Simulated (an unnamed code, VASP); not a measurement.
# SnS4 in VASP and in the unnamed code

INCAR

```
SYSTEM = SnS4
  ALGO = Normal
  EDIFF = 1E-6
  EDIFFG = -0.04
  ENCUT = 600
  GGA = PE
  IBRION = 2
  ISIF = 3
  ISMEAR = 0
  LASPH = .TRUE.
  LCHARG = .FALSE.
  LREAL = .FALSE.
  LWAVE = .FALSE.
  NELM = 80
  NSW = 90
  PREC = Accurate
  SIGMA = 0.1
```

KPOINTS

```
k-points
0
G
  4 4 4
  0 0 0
```

POSCAR

```
SnS4
1.0
    4.9277704500      0.0000000000      0.0000000000
    0.0000000000      4.9277704500      0.0000000000
    0.0000000000      0.0000000000      5.6512243000
Sn S
1 4
Direct
    0.5000000000      0.5000000000      0.5000000000
    0.0000000000      0.5000000000      0.0000000000
    0.5000000000      0.0000000000      0.0000000000
    0.5000000000      0.5000000000      0.0000000000
    0.0000000000      0.0000000000      0.5000000000
```

Input for the unnamed code:

```yaml
crystal:
  lattice:
    - [4.92777045, 0.0, 0.0]
    - [0.0, 4.92777045, 0.0]
    - [0.0, 0.0, 5.6512243]
  atoms:
    - { symbol: Sn, position: [0.5, 0.5, 0.5] }
    - { symbol: S, position: [0.0, 0.5, 0.0] }
    - { symbol: S, position: [0.5, 0.0, 0.0] }
    - { symbol: S, position: [0.5, 0.5, 0.0] }
    - { symbol: S, position: [0.0, 0.0, 0.5] }
basis:
  ecutwfc: 420
kpoints:
  mp_grid: { grid: [4, 4, 4] }
hamiltonian:
  xc: pbe
scf:
  occupations: { method: gaussian, width: 0.1 }
  lower_state_search: "off"
output:
  forces: true
  stress: true
  eigenvalues: true
relax:
  adjacent_minimum: "off"
  f_tol: 0.04
  max_steps: 70
  cell: { stress_tol: 0.4 }
```

Alike in both runs: task relaxation of cell and atoms; functional PBE; k mesh 4 × 4 × 4; occupations gaussian, width 0.1 eV; no spin polarisation.

```csv
,VASP,unnamed code
version,VASP 6.6.1,unnamed code
potentials or method,"VASP PAW PBE potentials, release 64 (Sn_d, S), cutoff 600 eV","scalar-relativistic, plane waves, PAW"
valence electrons in the cell,38,38
```

```tsv
	VASP	unnamed code	unnamed code less VASP
gap on the k mesh at the Fermi level, each at its own relaxed structure (eV)	none	none	-
relaxed volume (Å³/atom)	22.74	22.66	-0.084
relaxed cell length with the largest relative difference (Å)	5.680	5.656	-0.0238
```

A gap of «none» marks a metal or a gap that the smearing closes.

Noted on VASP's run: the volume moved by over 15 %.

Run times:

- unnamed code: 17 s of wall time on 1 thread of an Arm Neoverse V2, started by `dft run input.yaml --threads 1 --pin off --max-ram 2560MiB --backend cpu --events-out ev --progress --plain --runs-dir out`.

Each time is that of a single run on a shared host, so it is rough. The unnamed code's time covers its whole relaxation, of 5 steps. The unnamed code was a development build.
